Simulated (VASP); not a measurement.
Set up this calculation in VASP 6.6.1, as the native input.

- Task: single point
- Functional: r2SCAN
- Dispersion: D3(BJ)
- Potentials or basis: VASP PAW PBE potentials, release 64 (C_h, N_h, H_h, S)
- Cutoff: 1080 eV
- k mesh: 1 × 1 × 1
- Occupations: fermi-dirac, width 0.02 eV
- Spin: no spin polarisation
- Dipole correction: no
- Further INCAR settings: LREAL = Auto; ALGO = Normal; EDIFF = 1e-06; NBANDS = 96

The system is H3C4S4N.

```xyz
36
Lattice="9.1851 0.0000 0.0000 0.0000 9.1851 0.0000 0.0000 0.0000 9.1851" Properties=species:S:1:pos:R:3 pbc="T T T"
C     0.7958    4.7056    7.5809
C     1.1537    3.3732    7.9647
C     3.9929    9.4752    6.2725
C     3.2606    8.2528    6.5191
C     6.7327    2.1010    8.2322
C     5.7645    1.9375    9.2888
C     7.7940    6.6393    1.9039
C     3.5674    4.6733    3.2129
C     1.7283    7.9160    2.5553
C     7.9071    7.6657    6.6550
C     4.5280    4.7405    7.6974
C     8.0006    2.0282    3.3394
N     1.2445    2.2905    8.2892
N     2.8510    7.2322    6.8544
N     4.9467    1.8122   10.1148
H    -0.0484    4.9898    8.2002
H     1.5663    5.4498    7.6856
H     0.5362    4.7997    6.5539
H     3.5501   10.2949    6.8692
H     4.9726    9.1105    6.5866
H     3.9079    9.7469    5.2531
H     6.6125    3.1134    7.8158
H     7.6541    2.1466    8.6337
H     6.7099    1.3614    7.4942
S     6.8714    7.8493    1.6865
S     8.4192    5.1651    2.1006
S     2.3749    3.7086    3.1549
S     4.7570    5.6779    3.2650
S     1.1281    7.9396    4.0066
S     2.3156    7.8181    1.0466
S     9.0910    8.4315    7.2877
S     6.6869    6.9518    5.9986
S     4.8716    5.4710    9.0399
S     4.2063    3.7825    6.5298
S     8.9387    1.7540    2.1012
S     7.0061    2.2407    4.4692
```

These files were run (other wordings do the same):

POSCAR

```
H3C4S4N
1.0
    9.1850580000      0.0000000000      0.0000000000
    0.0000000000      9.1850580000      0.0000000000
    0.0000000000      0.0000000000      9.1850580000
C N H S
12 3 9 12
Direct
    0.0866407158      0.5123103197      0.8253513478
    0.1256061747      0.3672486336      0.8671366038
    0.4347169065      1.0315884777      0.6829026012
    0.3549895929      0.8985027639      0.7097505536
    0.7330057143      0.2287410706      0.8962599910
    0.6275953837      0.2109404208      1.0112946483
    0.8485520723      0.7228370251      0.2072823057
    0.3883916683      0.5087937387      0.3497963758
    0.1881642990      0.8618345143      0.2782018361
    0.8608655492      0.8345837337      0.7245463230
    0.4929745680      0.5161099690      0.8380349912
    0.8710451257      0.2208151544      0.3635687439
    0.1354917955      0.2493724046      0.9024657220
    0.3103954270      0.7873875157      0.7462554945
    0.5385594734      0.1972986997      1.1012233129
   -0.0052694278      0.5432518771      0.8927760717
    0.1705269580      0.5933332158      0.8367502960
    0.0583774212      0.5225552196      0.7135393157
    0.3865081745      1.1208312457      0.7478668072
    0.5413792706      0.9918826860      0.7170994456
    0.4254627461      1.0611691293      0.5719179999
    0.7199192428      0.3389635645      0.8509254923
    0.8333208130      0.2337056554      0.9399722898
    0.7305234218      0.1482189878      0.8159121042
    0.7481063266      0.8545727202      0.1836134296
    0.9166191438      0.5623372220      0.2286975216
    0.2585612415      0.4037644618      0.3434817722
    0.5179063649      0.6181670274      0.3554686318
    0.1228190394      0.8644039047      0.4362084594
    0.2521051037      0.8511758989      0.1139459326
    0.9897596727      0.9179582753      0.7934299381
    0.7280193549      0.7568596736      0.6530824302
    0.5303831505      0.5956413122      0.9841962892
    0.4579502927      0.4118101377      0.7109154890
    0.9731783947      0.1909623216      0.2287628450
    0.7627714490      0.2439505553      0.4865728665
```

INCAR.step1

```
SYSTEM = H3C4S4N
PREC     = Accurate       ! precision mode
ENCUT    = 1080           ! plane-wave cutoff, eV
ISMEAR   = -1             ! smearing method
SIGMA    = 0.02           ! smearing width, eV
LREAL    = Auto         
LASPH    = .TRUE.         ! aspherical terms in the spheres
NELM     = 120            ! most SCF steps
NBANDS   = 96             ! bands
GGA      = PE             ! functional
ALGO     = Normal         ! electronic algorithm
EDIFF    = 1E-5           ! SCF threshold, eV
LWAVE    = .TRUE.         ! write WAVECAR
LCHARG   = .FALSE.        ! write CHGCAR
GGA_COMPAT= .FALSE.
```

INCAR.step2

```
SYSTEM = H3C4S4N
PREC     = Accurate       ! precision mode
ENCUT    = 1080           ! plane-wave cutoff, eV
EDIFF    = 1E-6           ! SCF threshold, eV
ISMEAR   = -1             ! smearing method
SIGMA    = 0.02           ! smearing width, eV
LREAL    = Auto         
LASPH    = .TRUE.         ! aspherical terms in the spheres
NELM     = 120            ! most SCF steps
ALGO     = Normal         ! electronic algorithm
ISIF     = 2              ! what is computed and relaxed
LWAVE    = .FALSE.        ! write WAVECAR
LCHARG   = .TRUE.         ! write CHGCAR
METAGGA  = R2SCAN         ! meta-GGA
LMIXTAU  = .TRUE.       
IVDW     = 12             ! dispersion correction
VDW_S6   = 1.0          
VDW_S8   = 0.78981345   
VDW_A1   = 0.49484001   
VDW_A2   = 5.73083694   
LELF     = .TRUE.         ! ELF
LVHAR    = .TRUE.       
NBANDS   = 96             ! bands
ISTART   = 1            
GGA_COMPAT= .FALSE.
```

KPOINTS

```
regular mesh
0
G
  1 1 1
  0 0 0
```

Potentials or basis: VASP PAW PBE potentials, release 64 (C_h, N_h, H_h, S).

Launch:

```sh
$ cat potpaw_PBE.64/C_h/POTCAR potpaw_PBE.64/N_h/POTCAR potpaw_PBE.64/H_h/POTCAR potpaw_PBE.64/S/POTCAR > POTCAR
$ cp INCAR.step1 INCAR
$ mpirun -np 1 vasp_gam > vasp.out
$ cp INCAR.step2 INCAR
$ mpirun -np 1 vasp_gam > vasp.out
```

Results of the run:

```
Pressure                   : -0.3 GPa
Largest force              : 3.694 eV/Å
Band gap on the k mesh     : 3.53 eV
Dispersion energy per atom : -0.047 eV
```

Caveat: the k points lie up to 0.68 Å⁻¹ apart; the PAW data sets were made with another functional, which shifts forces and pressure a little.

Run time: 40 min on 1 thread of AMD EPYC 7R43 64-Core Processor (Zen 3) (shared host), peak memory 2 GiB.
